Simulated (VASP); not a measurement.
# La4YO (P4/mmm) in VASP: single point with PBE

Aim: the single point of La4YO with PBE.

Everything below comes from runs of VASP 6.6.1. Logs are shortened: lines on timing, memory, paths and dates and some standing lists are left out, and cuts for length are marked.

## Step 1: The cell of the first run

The structure is tetragonal, space group P4/mmm (No. 123). The conventional cell has a = 5.108 Å, b = 5.108 Å, c = 7.117 Å, α = 90.00°, β = 90.00°, γ = 90.00°. La (site symmetry 2mm) has 2 Y at 3.12 Å and 2 O at 3.12 Å and 6 La at 3.53 to 3.61 Å within 4.1 Å. Within 4.1 Å of Y (site symmetry 4/mmm) lie 8 La at 3.12 Å and 4 O at 3.61 Å. Within 4.1 Å of O (site symmetry 4/mmm) lie 8 La at 3.12 Å and 4 Y at 3.61 Å.

The cell was generated, and may not be a known phase.

## Step 2: Single point, PBE

The input, INCAR:

```
SYSTEM = La4YO
ALGO = Normal ; EDIFF = 1E-6
ENCUT = 600 ; GGA = PE
GGA_COMPAT = .FALSE. ; ISIF = 2
ISMEAR = 0 ; LASPH = .TRUE.
LCHARG = .FALSE. ; LMAXMIX = 6
LREAL = .FALSE. ; LWAVE = .FALSE.
NBANDS = 40 ; NELM = 200
PREC = Accurate ; SIGMA = 0.2
```

The input, KPOINTS:

```
k-points
0
G
  3 3 3
  0 0 0
```

The input, POSCAR:

```
La4YO
1.0
    5.1083539153      0.0000000000      0.0000000000
    0.0000000000      5.1083539153      0.0000000000
    0.0000000000      0.0000000000      7.1167372408
La Y O
4 1 1
Direct
    0.0000000000      0.5000000000      0.7482017495
    0.5000000000      0.0000000000      0.2517982505
    0.0000000000      0.5000000000      0.2517982505
    0.5000000000      0.0000000000      0.7482017495
    0.5000000000      0.5000000000      0.0000000000
    0.0000000000      0.0000000000      0.0000000000
```

Potentials or basis: VASP PAW PBE potentials, release 64 (La, Y_sv, O).

The run is started by

```sh
> cat potpaw_PBE.64/La/POTCAR potpaw_PBE.64/Y_sv/POTCAR potpaw_PBE.64/O/POTCAR > POTCAR
> mpirun -np 1 vasp_std > vasp.out
```

OUTCAR:

```text
SYSTEM = La4YO
   EDIFF = 1E-6
   ENCUT = 600
   GGA = PE
   ISIF = 2
   ISMEAR = 0
   LASPH = .TRUE.
   LREAL = .FALSE.
   NELM = 200
   PREC = Accurate

 ion  position               nearest neighbor table
   1  0.000  0.500  0.748-   5 3.12   5 3.12   3 3.53   3 3.58   4 3.61   4 3.61   4 3.61   4 3.61

   2  0.500  0.000  0.252-   5 3.12   5 3.12   4 3.53   4 3.58   3 3.61   3 3.61   3 3.61   3 3.61

   3  0.000  0.500  0.252-   5 3.12   5 3.12   1 3.53   1 3.58   2 3.61   2 3.61   2 3.61   2 3.61

   4  0.500  0.000  0.748-   5 3.12   5 3.12   2 3.53   2 3.58   1 3.61   1 3.61   1 3.61   1 3.61

   5  0.500  0.500  0.000-   1 3.12   2 3.12   3 3.12   4 3.12   2 3.12   4 3.12   1 3.12   3 3.12

   6  0.000  0.000  0.000-

  LATTYP: Found a simple tetragonal cell.
 ALAT       =     5.1083539153
 C/A-ratio  =     1.3931566526

  Lattice vectors:

 A1 = (   5.1083539153,   0.0000000000,   0.0000000000)
 A2 = (   0.0000000000,   5.1083539153,   0.0000000000)
 A3 = (   0.0000000000,   0.0000000000,   7.1167372408)

Analysis of symmetry for initial positions (statically):
=====================================================================
 Subroutine PRICEL returns:
 Original cell was already a primitive cell.

 Routine SETGRP: Setting up the symmetry group for a
 simple tetragonal supercell.

 Subroutine GETGRP returns: Found 16 space group operations
 (whereof 16 operations were pure point group operations)
 out of a pool of 16 trial point group operations.

The static configuration has the point symmetry D_4h.

Analysis of symmetry for dynamics (positions and initial velocities):
=====================================================================
 Subroutine PRICEL returns:
 Original cell was already a primitive cell.

 Routine SETGRP: Setting up the symmetry group for a
 simple tetragonal supercell.

 Subroutine GETGRP returns: Found 16 space group operations
 (whereof 16 operations were pure point group operations)
 out of a pool of 16 trial point group operations.

The dynamic configuration has the point symmetry D_4h.

 Subroutine INISYM returns: Found 16 space group operations
 (whereof 16 operations are pure point group operations),
 and found     1 'primitive' translations

----------------------------------------------------------------------------------------

                                     Primitive cell

  volume of cell :     185.7132

  direct lattice vectors                    reciprocal lattice vectors
     5.108353915  0.000000000  0.000000000     0.195757776  0.000000000  0.000000000
     0.000000000  5.108353915  0.000000000     0.000000000  0.195757776  0.000000000
     0.000000000  0.000000000  7.116737241     0.000000000  0.000000000  0.140513829

  length of vectors
     5.108353915  5.108353915  7.116737241     0.195757776  0.195757776  0.140513829

  position of ions in fractional coordinates (direct lattice)
     0.000000000  0.500000000  0.748201749
     0.500000000  0.000000000  0.251798251
     0.000000000  0.500000000  0.251798251
     0.500000000  0.000000000  0.748201749
     0.500000000  0.500000000  0.000000000
     0.000000000  0.000000000  0.000000000

  ion indices of the primitive-cell ions
   primitive index   ion index
                 1           1
                 2           2
                 3           3
                 4           4
                 5           5
                 6           6

----------------------------------------------------------------------------------------

 KPOINTS: k-points

Automatic generation of k-mesh.
 Grid dimensions read from file:
 generate k-points for:    3    3    3

 Generating k-lattice:

  Cartesian coordinates                     Fractional coordinates (reciprocal lattice)
     0.065252592  0.000000000  0.000000000     0.333333333  0.000000000  0.000000000
     0.000000000  0.065252592  0.000000000     0.000000000  0.333333333  0.000000000
     0.000000000  0.000000000  0.046837943     0.000000000  0.000000000  0.333333333

  Length of vectors
     0.065252592  0.065252592  0.046837943

  Shift w.r.t. Gamma in fractional coordinates (k-lattice)
     0.000000000  0.000000000  0.000000000

 Subroutine IBZKPT returns following result:
 ===========================================

 Found      6 irreducible k-points:

 Following reciprocal coordinates:
            Coordinates               Weight
  0.000000  0.000000  0.000000      1.000000
  0.333333  0.000000  0.000000      4.000000
  0.333333  0.333333  0.000000      4.000000
  0.000000  0.000000  0.333333      2.000000
  0.333333  0.000000  0.333333      8.000000
  0.333333  0.333333  0.333333      8.000000
   k-points           NKPTS =      6   k-points in BZ     NKDIM =      6   number of bands    NBANDS=     40
   number of dos      NEDOS =    301   number of ions     NIONS =      6
   total plane-waves  NPLWV = 105840
   dimension x,y,z NGX =    42 NGY =   42 NGZ =   60
   dimension x,y,z NGXF=    84 NGYF=   84 NGZF=  120
   ions per type =               4   1   1
   NGX,Y,Z   is equivalent  to a cutoff of  13.67, 13.67, 14.02 a.u.
   NGXF,Y,Z  is equivalent  to a cutoff of  27.34, 27.34, 28.03 a.u.
 SYSTEM =  La4YO
   PREC   = accura    normal or accurate (medium, high low for compatibility)
   ISTART =      0    job   : 0-new  1-cont  2-samecut
   ICHARG =      2    charge: 1-file 2-atom 10-const
   ISPIN  =      1    spin polarized calculation?
   LNONCOLLINEAR =      F non collinear calculations
   LSORBIT =      F    spin-orbit coupling
   LASPH  =      T    aspherical Exc in radial PAW
   ENCUT  =  600.0 eV  44.10 Ry    6.64 a.u.  10.20 10.20 14.21*2*pi/ulx,y,z
   NELM   =    200;   NELMIN=  2; NELMDL= -5     # of ELM steps
   EDIFF  = 0.1E-05   stopping-criterion for ELM
   LREAL  =      F    real-space projection
   EDIFFG = 0.1E-04   stopping-criterion for IOM
   NSW    =      0    number of steps for IOM
   IBRION =     -1    ionic relax: 0-MD 1-quasi-New 2-CG
   NFREE  =      0    steps in history (QN), initial steepest desc. (CG)
   ISIF   =      2    stress and relaxation
   ISYM   =      2    0-nonsym 1-usesym 2-fastsym
   POTIM  = 0.5000    time-step for ionic-motion
   TEBEG  =    0.0;   TEEND  =   0.0 temperature during run
   PSTRESS=    0.0 pullay stress
   NELECT =      61.0000    total number of electrons
   NUPDOWN=      -1.0000    fix difference up-down
   EMIN   =  10.00;   EMAX   =-10.00  energy-range for DOS
   EFERMI =   0.00;   METHOD = LEGACY
   ISMEAR =     0;   SIGMA  =   0.20  broadening in eV -4-tet -1-fermi 0-gaus
   EFERMI_NEDOS =   21; number of points for ismear=-14 and -15
   IALGO  =     38    algorithm
   IMIX   =      4    mixing-type and parameters
     AMIX     =   0.40;   BMIX     =  1.00
     AMIX_MAG =   1.60;   BMIX_MAG =  1.00
  volume/ion in A,a.u.               =      30.95       208.88
  Fermi-wavevector in a.u.,A,eV,Ry     =   1.129546  2.134532 17.359313  1.275874
  Thomas-Fermi vector in A             =   2.266239
   LORBIT       =      0    0 simple, 1 ext, 2 COOP (PROOUT), +10 PAW based schemes
   GGA     = PE    functional components
   LHFCALC =     F    Hartree Fock is set to
   AEXX    =    0.0000 exact exchange contribution
   IVDW    =     0    specifies the selected vdW correction
   LEPSILON=     F    determine dielectric tensor
   LRPA    =     F    only Hartree local field effects (RPA)
 non-spin polarized calculation
 Gauss-broadening in eV      SIGMA  =   0.20
  energy-cutoff  :      600.00
  volume of cell :      185.71
 maximum number of plane-waves:      6217
 NGX is ok and might be reduce to    42

 number of electron      61.0000001 magnetization

 Free energy of the ion-electron system (eV)
  ---------------------------------------------------
  ext. energy  EPLUGINS =         0.00000000
  ---------------------------------------------------
  free energy    TOTEN  =       -30.20688138 eV

  energy without entropy =      -30.02673277  energy(sigma->0) =      -30.11680708

 E-fermi :   6.8645     XC(G=0):  -9.5521

 val. band max:        6.7869357830   @ k =   0.3333   0.3333   0.3333
 cond. band min:       6.8729017569   @ k =   0.3333   0.3333   0.3333
 fundamental gap:      0.0859659740
 Fermi energy:         6.8644930242

 k-point     1 :       0.0000    0.0000    0.0000
  band No.  band energies     occupation
      1     -34.9348      2.00000
      2     -26.0475      2.00000
      3     -25.9419      2.00000
      4     -25.8557      2.00000
      5     -25.7415      2.00000
      6     -15.2522      2.00000
[... 32 lines left out ...]
     39       8.5574      0.00000
     40       8.5593      0.00000

 k-point     2 :       0.3333    0.0000    0.0000
  band No.  band energies     occupation
      1     -34.9339      2.00000
      2     -26.0035      2.00000
      3     -25.9074      2.00000
      4     -25.8912      2.00000
      5     -25.7909      2.00000
      6     -15.2486      2.00000
[... 32 lines left out ...]
     39       8.3096      0.00000
     40       8.5160      0.00000

 k-point     3 :       0.3333    0.3333    0.0000
  band No.  band energies     occupation
      1     -34.9329      2.00000
      2     -25.9822      2.00000
      3     -25.9344      2.00000
      4     -25.8644      2.00000
      5     -25.8142      2.00000
      6     -15.2197      2.00000
[... 32 lines left out ...]
     39       8.4523      0.00000
     40       8.4955      0.00000

 k-point     4 :       0.0000    0.0000    0.3333
  band No.  band energies     occupation
      1     -34.9348      2.00000
      2     -26.0231      2.00000
      3     -25.9672      2.00000
      4     -25.8278      2.00000
      5     -25.7704      2.00000
      6     -15.2519      2.00000
[... 32 lines left out ...]
     39       8.5495      0.00000
     40       8.5599      0.00000

 k-point     5 :       0.3333    0.0000    0.3333
  band No.  band energies     occupation
      1     -34.9339      2.00000
      2     -25.9764      2.00000
      3     -25.9193      2.00000
      4     -25.8788      2.00000
      5     -25.8204      2.00000
      6     -15.2483      2.00000
[... 32 lines left out ...]
     39       8.2545      0.00000
     40       8.4656      0.00000

 k-point     6 :       0.3333    0.3333    0.3333
  band No.  band energies     occupation
      1     -34.9329      2.00000
      2     -25.9534      2.00000
      3     -25.9049      2.00000
      4     -25.8942      2.00000
      5     -25.8448      2.00000
      6     -15.2165      2.00000
[... 32 lines left out ...]
     39       8.3057      0.00000
     40       8.4411      0.00000

------------------------ aborting loop because EDIFF is reached ----------------------------------------

  FORCE on cell =-STRESS in cart. coord.  units (eV):
  Direction    XX          YY          ZZ          XY          YZ          ZX
  --------------------------------------------------------------------------------------
  -------------------------------------------------------------------------------------
  Total        0.0463481      0.0463481      0.6713779      0.0000000     -0.0000000      0.0000000
  in kB        0.3998522      0.3998522      5.7920827      0.0000000     -0.0000000      0.0000000
  external PRESSURE =       2.1972624 kB  Pullay stress =       0.0000000 kB

 VOLUME and BASIS-vectors are now :
 -----------------------------------------------------------------------------
  energy-cutoff  :      600.00
  volume of cell :      185.71
      direct lattice vectors                 reciprocal lattice vectors
     5.108353915  0.000000000  0.000000000     0.195757776  0.000000000  0.000000000
     0.000000000  5.108353915  0.000000000     0.000000000  0.195757776  0.000000000
     0.000000000  0.000000000  7.116737241     0.000000000  0.000000000  0.140513829

 POSITION                                       TOTAL-FORCE (eV/Angst)
 -----------------------------------------------------------------------------------
      0.00000      2.55418      5.32476        -0.000000      0.000000      0.001284
      2.55418      0.00000      1.79198        -0.000000      0.000000     -0.001284
      0.00000      2.55418      1.79198        -0.000000      0.000000     -0.001284
      2.55418      0.00000      5.32476         0.000000     -0.000000      0.001284
      2.55418      2.55418      0.00000         0.000000     -0.000000      0.000000
      0.00000      0.00000      0.00000         0.000000     -0.000000      0.000000
 -----------------------------------------------------------------------------------
    total drift:                                0.000000     -0.000000     -0.000000

  FREE ENERGIE OF THE ION-ELECTRON SYSTEM (eV)
  ---------------------------------------------------
  free  energy   TOTEN  =       -30.2068813847 eV

  energy  without entropy=      -30.0267327734  energy(sigma->0) =      -30.11680708
```

Run time: 2.4 min. Hardware: 1 thread of Intel Xeon 8481C, shared host; peak memory 0.36 GiB.

What came out:

```yaml
Free_energy: -30.2069 eV
Pressure: 0.2 GPa
Band_gap_on_the_k_mesh: zero (an odd number of electrons rules out a gap without spin polarisation)
```

Stress tensor (GPa, compression positive):
```
0.04 0.00 0.00
0.00 0.04 0.00
0.00 0.00 0.58
```

Levels at points of the mesh, in eV from the Fermi level:
| k point | band 26 | band 27 | band 28 | band 29 | band 30 | band 31 | band 32 | band 33 | band 34 | band 35 |
| --- | --- | --- | --- | --- | --- | --- | --- | --- | --- | --- |
| (0.00, 0.00, 0.00) | -1.73 | -1.52 | -0.97 | -0.67 | -0.61 | -0.15 | 0.25 | 0.25 | 0.82 | 0.82 |

Caveat: the k points lie up to 0.41 Å⁻¹ apart, too coarse for converged energies and pressures of a metal; spin-orbit coupling is left out, which moves the levels of the heavy elements.

The gap in the log of VASP goes by the Fermi energy; the results here count the filled bands.